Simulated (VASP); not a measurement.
A run of VASP 6.6.1:

File INCAR:

```
SYSTEM = GaWSe2N
PREC = Accurate
ENCUT = 520
EDIFF = 1E-6
ISMEAR = 0
SIGMA = 0.04
LREAL = .False.
LASPH = .True.
NELM = 120
ALGO = Normal
ISIF = 2
LWAVE = .False.
LCHARG = .True.
LDIPOL = .True.
IDIPOL = 3
DIPOL = 0.5 0.5 0.516
GGA = PS
IVDW = 12
LELF = .True.
LVHAR = .True.
LVACPOTAV = .True.
NBANDS = 30
GGA_COMPAT = .False.
NELMDL = -8
```

File KPOINTS:

```
Automatic mesh
0
Gamma
  12 12 1
  0 0 0
```

Contents of POSCAR:

```
GaWSe2N
1.0
    3.2095680750      0.0000000000      0.0000000000
   -1.6047840375      2.7795674882      0.0000000000
    0.0000000000      0.0000000000     21.5600000000
Se W Ga N
2 1 1 1
Direct
    0.6666666667      0.3333333333      0.3502985583
    0.6666666667      0.3333333333      0.5073352606
    0.3333333333      0.6666666667      0.4287490795
    0.0000000000      0.0000000000      0.6468656593
    0.3333333333      0.6666666667      0.6483840952
```

Potentials or basis: VASP PAW PBE potentials, release 64 (Se, W_sv, Ga_d, N).

The run is started by

```console
$ cat potpaw_PBE.64/Se/POTCAR potpaw_PBE.64/W_sv/POTCAR potpaw_PBE.64/Ga_d/POTCAR potpaw_PBE.64/N/POTCAR > POTCAR
$ mpirun -np 1 vasp_std > vasp.out
```

Hardware: 1 thread of Intel Xeon 8481C, with other jobs on the host.

Q: How long does it take, and how much memory?

A: Wall time 4.4 min on 1 thread of Intel Xeon 8481C, on a shared host, peak memory 0.38 GiB. Counts: scf iterations 29, k points 19.
